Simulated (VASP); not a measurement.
# MnS: single point with PBEsol

Crystal: MnS.

```xyz
2
Lattice="0.0000 2.8763 2.8763 2.8763 0.0000 2.8763 2.8763 2.8763 0.0000" Properties=species:S:1:pos:R:3 pbc="T T T"
Mn    0.0000    0.0000    0.0000
S     4.3144    4.3144    4.3144
```

- Program: VASP 6.6.1
- Task: single point
- Functional: PBEsol
- Potentials or basis: VASP PAW PBE potentials, release 64 (Mn_pv, S)
- Cutoff: 520 eV
- k mesh: 16 × 16 × 16
- Occupations: gaussian, width 0.15 eV
- Spin: collinear spin, ferromagnetic start
- Starting moments: [1.75, 0.0] μB
- Fixed moment: 1.75 μB

```yaml
Pressure: -21.1 GPa
Net_moment: 1.75 μB per cell
Site_moments: Mn +1.85; S -0.12 μB
Valence_electrons_inside_the_program's_atomic_spheres: Mn 11.41; S 3.58
```

Wall time 110 s on 1 thread of Intel(R) Xeon(R) 6975P-C (Granite Rapids) (shared host), peak memory 0.33 GiB.

Caveat: the cell stands under tension; the PAW data sets were made with another functional, which shifts forces and pressure a little; the total moment is fixed, so each spin has its own Fermi level and the state may be an excited one; a cell with one magnetic atom can't hold antiferromagnetic order, which such compounds often take.
